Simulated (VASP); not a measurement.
# Si8N (a cell with a defect) in VASP: notebook

The runs below take Si8N (a cell with a defect) through single point, with LDA.

Everything below comes from runs of VASP 6.6.1. Logs are shortened: lines on timing, memory, paths and dates and some standing lists are left out, and cuts for length are marked.

**1. The cell of the first run**

The cell holds a defect, 9 atoms: a = 5.691 Å, b = 5.691 Å, c = 5.691 Å, α = 109.87°, β = 109.87°, γ = 109.87°.

**2. Single point, LDA**

Contents of INCAR:

```
PREC = Accurate
ENCUT = 520
EDIFF = 1E-7
ISMEAR = 0
SIGMA = 0.15
LREAL = False
LASPH = True
NELM = 80
ALGO = Normal
ISIF = 2
LWAVE = False
LCHARG = False
GGA = CA
NBANDS = 28
```

Contents of KPOINTS:

```
regular mesh
0
Gamma
  6 6 6
```

Contents of POSCAR:

```
Si8N
1.0
    4.6579848274      2.6892887940      1.8598059153
   -4.6579848274      2.6892887940      1.8598059153
    0.0000000000     -5.3785775880      1.8598059153
Si N
8 1
Direct
    0.0230623328      0.7214165780      0.5253456073
    0.9769376672      0.2785834220      0.4746543927
    0.7155045384      0.7155045384      0.7155045384
    0.2785834220      0.4746543927      0.9769376672
    0.4746543927      0.9769376672      0.2785834220
    0.7214165780      0.5253456073      0.0230623328
    0.2844954616      0.2844954616      0.2844954616
    0.5253456073      0.0230623328      0.7214165780
   -0.0785834220      0.5253456073     -0.7769376672
```

Potentials or basis: VASP PAW LDA potentials, release 64 (Si, N).

Command:

```console
$ cat potpaw_LDA.64/Si/POTCAR potpaw_LDA.64/N/POTCAR > POTCAR
$ mpirun -np 1 vasp_std > vasp.out
```

OUTCAR:

```text
PREC = Accurate
   ENCUT = 520
   EDIFF = 1E-7
   ISMEAR = 0
   LREAL = False
   LASPH = True
   NELM = 80
   ISIF = 2
   GGA = CA

 ion  position               nearest neighbor table
   1  0.023  0.721  0.525-   9 1.46   3 2.35   2 2.35   8 2.36   6 2.36
   2  0.977  0.279  0.475-   9 2.34   7 2.35   1 2.35   5 2.36   4 2.36
   3  0.716  0.716  0.716-   8 2.35   1 2.35   6 2.35   7 2.40
   4  0.279  0.475  0.977-   7 2.35   6 2.35   5 2.36   2 2.36
   5  0.475  0.977  0.279-   7 2.35   8 2.35   4 2.36   2 2.36
   6  0.721  0.525  0.023-   9 1.31   3 2.35   4 2.35   8 2.36   1 2.36
   7  0.284  0.284  0.284-   5 2.35   2 2.35   4 2.35   3 2.40
   8  0.525  0.023  0.721-   3 2.35   5 2.35   6 2.36   1 2.36
   9  0.921  0.525  0.223-   6 1.31   1 1.46   2 2.34

  LATTYP: Found a trigonal (rhomboedric) cell.
 ALAT       =     5.6910433940
 COS(alpha) =    -0.3398073026

  Lattice vectors:

 A1 = (   4.6579848274,   2.6892887940,   1.8598059153)
 A2 = (  -4.6579848274,   2.6892887940,   1.8598059153)
 A3 = (   0.0000000000,  -5.3785775880,   1.8598059153)

Analysis of symmetry for initial positions (statically):
=====================================================================
 Subroutine PRICEL returns:
 Original cell was already a primitive cell.

 Routine SETGRP: Setting up the symmetry group for a
 trigonal (rhombohedral) supercell.

 Subroutine GETGRP returns: Found  1 space group operations
 (whereof  1 operations were pure point group operations)
 out of a pool of 12 trial point group operations.

The static configuration has the point symmetry C_1 .

Analysis of symmetry for dynamics (positions and initial velocities):
=====================================================================
 Subroutine PRICEL returns:
 Original cell was already a primitive cell.

 Routine SETGRP: Setting up the symmetry group for a
 trigonal (rhombohedral) supercell.

 Subroutine GETGRP returns: Found  1 space group operations
 (whereof  1 operations were pure point group operations)
 out of a pool of 12 trial point group operations.

The dynamic configuration has the point symmetry C_1 .

 Subroutine INISYM returns: Found  1 space group operations
 (whereof  1 operations are pure point group operations),
 and found     1 'primitive' translations

----------------------------------------------------------------------------------------

                                     Primitive cell

  volume of cell :     139.7830

  direct lattice vectors                    reciprocal lattice vectors
     4.657984827  2.689288794  1.859805915     0.107342557  0.061974254  0.179230172
    -4.657984827  2.689288794  1.859805915    -0.107342557  0.061974254  0.179230172
     0.000000000 -5.378577588  1.859805915     0.000000000 -0.123948508  0.179230172

  length of vectors
     5.691043394  5.691043394  5.691043394     0.217914403  0.217914403  0.217914403

  position of ions in fractional coordinates (direct lattice)
     0.023062333  0.721416578  0.525345607
     0.976937667  0.278583422  0.474654393
     0.715504538  0.715504538  0.715504538
     0.278583422  0.474654393  0.976937667
     0.474654393  0.976937667  0.278583422
     0.721416578  0.525345607  0.023062333
     0.284495462  0.284495462  0.284495462
     0.525345607  0.023062333  0.721416578
     0.921416578  0.525345607  0.223062333

  ion indices of the primitive-cell ions
   primitive index   ion index
                 1           1
                 2           2
                 3           3
                 4           4
                 5           5
                 6           6
                 7           7
                 8           8
                 9           9

----------------------------------------------------------------------------------------

 KPOINTS: regular mesh

Automatic generation of k-mesh.
 Grid dimensions read from file:
 generate k-points for:    6    6    6

 Generating k-lattice:

  Cartesian coordinates                     Fractional coordinates (reciprocal lattice)
     0.017890426  0.010329042  0.029871695     0.166666667  0.000000000  0.000000000
    -0.017890426  0.010329042  0.029871695     0.000000000  0.166666667  0.000000000
     0.000000000 -0.020658085  0.029871695     0.000000000  0.000000000  0.166666667

  Length of vectors
     0.036319067  0.036319067  0.036319067

  Shift w.r.t. Gamma in fractional coordinates (k-lattice)
     0.000000000  0.000000000  0.000000000

 Subroutine IBZKPT returns following result:
 ===========================================

 Found    112 irreducible k-points:

 Following reciprocal coordinates:
            Coordinates               Weight
  0.000000  0.000000  0.000000      1.000000
  0.166667 -0.000000  0.000000      2.000000
 -0.000000  0.166667  0.000000      2.000000
  0.000000  0.000000  0.166667      2.000000
  0.333333 -0.000000  0.000000      2.000000
 -0.000000  0.333333  0.000000      2.000000
[... 16 lines left out ...]
 -0.166667  0.500000  0.000000      2.000000
  0.166667  0.000000  0.500000      2.000000
 [... further k-points ...]
   k-points           NKPTS =    112   k-points in BZ     NKDIM =    112   number of bands    NBANDS=     28
   number of dos      NEDOS =    301   number of ions     NIONS =      9
   total plane-waves  NPLWV =  74088
   dimension x,y,z NGX =    42 NGY =   42 NGZ =   42
   dimension x,y,z NGXF=    84 NGYF=   84 NGZF=   84
   ions per type =               8   1
   NGX,Y,Z   is equivalent  to a cutoff of  12.27, 12.27, 12.27 a.u.
   NGXF,Y,Z  is equivalent  to a cutoff of  24.54, 24.54, 24.54 a.u.
 SYSTEM =  unknown system
   PREC   = accura    normal or accurate (medium, high low for compatibility)
   ISTART =      0    job   : 0-new  1-cont  2-samecut
   ICHARG =      2    charge: 1-file 2-atom 10-const
   ISPIN  =      1    spin polarized calculation?
   LNONCOLLINEAR =      F non collinear calculations
   LSORBIT =      F    spin-orbit coupling
   LASPH  =      T    aspherical Exc in radial PAW
   ENCUT  =  520.0 eV  38.22 Ry    6.18 a.u.  10.58 10.58 10.58*2*pi/ulx,y,z
   NELM   =     80;   NELMIN=  2; NELMDL= -5     # of ELM steps
   EDIFF  = 0.1E-06   stopping-criterion for ELM
   LREAL  =      F    real-space projection
   EDIFFG = 0.1E-05   stopping-criterion for IOM
   NSW    =      0    number of steps for IOM
   IBRION =     -1    ionic relax: 0-MD 1-quasi-New 2-CG
   NFREE  =      0    steps in history (QN), initial steepest desc. (CG)
   ISIF   =      2    stress and relaxation
   ISYM   =      2    0-nonsym 1-usesym 2-fastsym
   POTIM  = 0.5000    time-step for ionic-motion
   TEBEG  =    0.0;   TEEND  =   0.0 temperature during run
   PSTRESS=    0.0 pullay stress
   NELECT =      37.0000    total number of electrons
   NUPDOWN=      -1.0000    fix difference up-down
   EMIN   =  10.00;   EMAX   =-10.00  energy-range for DOS
   EFERMI =   0.00;   METHOD = LEGACY
   ISMEAR =     0;   SIGMA  =   0.15  broadening in eV -4-tet -1-fermi 0-gaus
   EFERMI_NEDOS =   21; number of points for ismear=-14 and -15
   IALGO  =     38    algorithm
   IMIX   =      4    mixing-type and parameters
     AMIX     =   0.40;   BMIX     =  1.00
     AMIX_MAG =   1.60;   BMIX_MAG =  1.00
  volume/ion in A,a.u.               =      15.53       104.81
  Fermi-wavevector in a.u.,A,eV,Ry     =   1.051132  1.986352 15.032786  1.104879
  Thomas-Fermi vector in A             =   2.186163
   LORBIT       =      0    0 simple, 1 ext, 2 COOP (PROOUT), +10 PAW based schemes
   GGA     = CA    functional components
   LHFCALC =     F    Hartree Fock is set to
   AEXX    =    0.0000 exact exchange contribution
   IVDW    =     0    specifies the selected vdW correction
   LEPSILON=     F    determine dielectric tensor
   LRPA    =     F    only Hartree local field effects (RPA)
 non-spin polarized calculation
 Gauss-broadening in eV      SIGMA  =   0.15
  energy-cutoff  :      520.00
  volume of cell :      139.78
 maximum number of plane-waves:      3786
   NGX = 21   NGY = 21   NGZ = 21

 number of electron      37.0000000 magnetization

 Free energy of the ion-electron system (eV)
  ---------------------------------------------------
  ext. energy  EPLUGINS =         0.00000000
  ---------------------------------------------------
  free energy    TOTEN  =       -48.55190802 eV

  energy without entropy =      -48.51509569  energy(sigma->0) =      -48.53350186

 E-fermi :   7.6040     XC(G=0): -10.5282

 val. band max:        7.5980195461   @ k =   0.0000  -0.1667   0.3333
 cond. band min:       7.6082105894   @ k =   0.5000  -0.1667  -0.3333
 fundamental gap:      0.0101910432
 Fermi energy:         7.6039841147

 k-point     1 :       0.0000    0.0000    0.0000
  band No.  band energies     occupation
      1     -10.8828      2.00000
      2      -4.3257      2.00000
      3      -2.3741      2.00000
      4      -0.5803      2.00000
      5      -0.1415      2.00000
      6       0.0454      2.00000
[... 20 lines left out ...]
     27      13.1645      0.00000
     28      13.2455      0.00000

 k-point     2 :       0.1667   -0.0000    0.0000
  band No.  band energies     occupation
      1     -10.8727      2.00000
      2      -4.2779      2.00000
      3      -2.4190      2.00000
      4      -1.0419      2.00000
      5      -0.3929      2.00000
      6       0.0132      2.00000
[... 20 lines left out ...]
     27      12.6846      0.00000
     28      13.0940      0.00000

 k-point     3 :      -0.0000    0.1667    0.0000
  band No.  band energies     occupation
      1     -10.8738      2.00000
      2      -4.2176      2.00000
      3      -2.4925      2.00000
      4      -1.1359      2.00000
      5      -0.4654      2.00000
      6       0.0719      2.00000
[... 616 lines left out ...]
      3      -3.0983      2.00000
      4      -2.2956      2.00000
      5      -1.2245      2.00000
      6       0.3005      2.00000
[... 20 lines left out ...]
     27      12.6365      0.00000
     28      13.1645      0.00000

 k-point    24 :       0.1667    0.0000    0.5000
  band No.  band energies     occupation
      1     -10.8431      2.00000
      2      -4.0576      2.00000
      3      -2.7841      2.00000
      4      -1.6445      2.00000
      5      -0.8111      2.00000
      6      -0.3165      2.00000
[... 20 lines left out ...]
     27      12.2887      0.00000
     28      12.5537      0.00000

 [... further k-points ...]
[... 5 lines left out ...]
  --------------------------------------------------------------------------------------
  -------------------------------------------------------------------------------------
  Total       22.7197581     16.0445688     30.5619219     -9.3555263    -19.7539312     12.7722261
  in kB      260.4113440    183.9010660    350.2973538   -107.2320037   -226.4173655    146.3938365
  external PRESSURE =     264.8699213 kB  Pullay stress =       0.0000000 kB

 VOLUME and BASIS-vectors are now :
 -----------------------------------------------------------------------------
  energy-cutoff  :      520.00
  volume of cell :      139.78
      direct lattice vectors                 reciprocal lattice vectors
     4.657984827  2.689288794  1.859805915     0.107342557  0.061974254  0.179230172
    -4.657984827  2.689288794  1.859805915    -0.107342557  0.061974254  0.179230172
     0.000000000 -5.378577588  1.859805915     0.000000000 -0.123948508  0.179230172

 POSITION                                       TOTAL-FORCE (eV/Angst)
 -----------------------------------------------------------------------------------
     -3.25292     -0.82349      2.36163        -2.712657     -7.265716     10.903034
      3.25292      0.82349      3.21779         1.037451     -0.986576     -0.187092
      0.00000      0.00000      3.99210        -0.090872      0.219946      0.042931
     -0.91330     -3.22886      3.21779         0.067795     -0.108660      0.083018
     -2.33963      2.40537      3.21779         0.051135      0.115312     -0.105394
      0.91330      3.22886      2.36163       -19.831319     12.840868    -18.706851
      0.00000      0.00000      1.58732         0.242026      0.083964     -0.090767
      2.33963     -2.40537      2.36163         0.000534     -0.035054     -0.762741
      1.84489      2.69100      3.10555        21.235906     -4.864084      8.823861
 -----------------------------------------------------------------------------------
    total drift:                                0.000596      0.000016     -0.000032

  FREE ENERGIE OF THE ION-ELECTRON SYSTEM (eV)
  ---------------------------------------------------
  free  energy   TOTEN  =       -48.5519080227 eV

  energy  without entropy=      -48.5150956923  energy(sigma->0) =      -48.53350186
```

It took 5.3 min on 1 thread of AMD EPYC 9R45 (Zen 5), shared host; peak memory 0.4 GiB.

What came out:

```
Free energy            : -48.5519 eV
Pressure               : 26.5 GPa
Largest force          : 30.135 eV/Å
Band gap on the k mesh : zero (an odd number of electrons rules out a gap without spin polarisation)
```

Forces in eV/Å, atoms in the order of the input:
```
Si   -2.713  -7.266  10.903
Si    1.037  -0.987  -0.187
Si   -0.091   0.220   0.043
Si    0.068  -0.109   0.083
Si    0.051   0.115  -0.105
Si  -19.831  12.841 -18.707
Si    0.242   0.084  -0.091
Si    0.001  -0.035  -0.763
N    21.236  -4.864   8.824
```

Levels at points of the mesh, in eV from the Fermi level:
| k point | band 17 | band 18 | band 19 | band 20 | band 21 | band 22 |
| --- | --- | --- | --- | --- | --- | --- |
| (0.00, 0.00, 0.00) | -1.02 | 0.02 | 0.55 | 1.73 | 2.23 | 2.74 |
| (0.50, 0.00, 0.00) | -1.30 | -0.62 | 0.31 | 0.69 | 1.34 | 1.88 |
| (0.00, 0.50, 0.00) | -1.56 | -0.40 | -0.10 | 0.36 | 1.18 | 2.19 |
| (0.00, 0.00, 0.50) | -1.40 | -0.93 | -0.50 | 0.99 | 1.51 | 1.96 |
| (0.50, 0.50, 0.00) | -1.35 | -0.41 | -0.19 | 0.77 | 1.74 | 1.80 |
| (0.50, 0.00, 0.50) | -1.33 | -0.65 | 0.06 | 0.96 | 1.47 | 1.51 |
| (0.00, 0.50, 0.50) | -1.45 | -0.14 | 0.12 | 0.48 | 1.10 | 2.34 |
| (0.50, 0.50, 0.50) | -0.64 | 0.32 | 0.71 | 1.25 | 2.39 | 2.98 |

Caveat: an odd number of electrons without spin polarisation forces a metal; a magnetic or distorted state may lie lower.

**3. Single point, LDA**

Contents of INCAR:

```
SYSTEM = Si8N
PREC = Accurate ; ENCUT = 520
EDIFF = 1E-6 ; ISMEAR = 0
SIGMA = 0.15 ; LREAL = .FALSE.
LASPH = .TRUE. ; NELM = 80
ALGO = Normal ; ISIF = 2
LWAVE = .FALSE. ; LCHARG = .FALSE.
GGA = CA ; NBANDS = 28
```

Contents of KPOINTS:

```
regular mesh
0
G
  6 6 6
  0 0 0
```

Changes to POSCAR since step 2:

```diff
@@ -16,2 +16,2 @@
     0.5253456073      0.0230623328      0.7214165780
-   -0.0785834220      0.5253456073     -0.7769376672
+   -0.1785834220      0.0253456073     -1.3769376672
```

Potentials or basis: VASP PAW LDA potentials, release 64 (Si, N).

Command:

```console
$ cat potpaw_LDA.64/Si/POTCAR potpaw_LDA.64/N/POTCAR > POTCAR
$ mpirun -np 1 vasp_std > vasp.out
```

Run time: 4 min. Hardware: 1 thread of AMD EPYC 9R45 (Zen 5), shared host; peak memory 0.39 GiB.

It converged, with:

- Free energy: -52.9947 eV
- Pressure: 2.9 GPa
- Largest force: 1.083 eV/Å
- Band gap on the k mesh: zero (an odd number of electrons rules out a gap without spin polarisation)

Forces on the atoms (eV/Å):
```
Si  -0.215  0.094 -0.129
Si   0.528 -0.270 -0.068
Si   0.185 -0.001 -0.053
Si  -0.244  0.052  0.159
Si   0.389  0.569 -0.399
Si   0.243 -0.209  0.038
Si  -0.112 -0.091  0.090
Si  -0.051 -0.376  1.015
N   -0.723  0.233 -0.653
```

Stress tensor (GPa, compression positive):
```
 4.91  0.57 -1.63
 0.57  1.41 -1.62
-1.63 -1.62  2.44
```

Levels at points of the mesh, in eV from the Fermi level:
```csv
k point,band 16,band 17,band 18,band 19,band 20,band 21
"(0.00, 0.00, 0.00)",-1.91,-1.04,-0.29,-0.01,1.27,2.28
"(0.50, 0.00, 0.00)",-1.45,-1.33,-0.75,-0.60,0.16,1.20
"(0.00, 0.50, 0.00)",-2.06,-1.84,-0.66,0.27,0.96,1.23
"(0.00, 0.00, 0.50)",-1.84,-1.33,-0.50,-0.33,0.41,1.08
"(0.50, 0.50, 0.00)",-1.68,-1.27,-0.94,0.10,0.31,0.70
"(0.50, 0.00, 0.50)",-2.21,-1.90,-1.53,0.36,0.67,0.81
"(0.00, 0.50, 0.50)",-2.08,-1.55,-1.09,0.10,0.55,1.37
"(0.50, 0.50, 0.50)",-1.14,-0.72,-0.67,0.26,0.78,2.16
```

Caveat: an odd number of electrons without spin polarisation forces a metal; a magnetic or distorted state may lie lower.

[end of part 1 of 2]
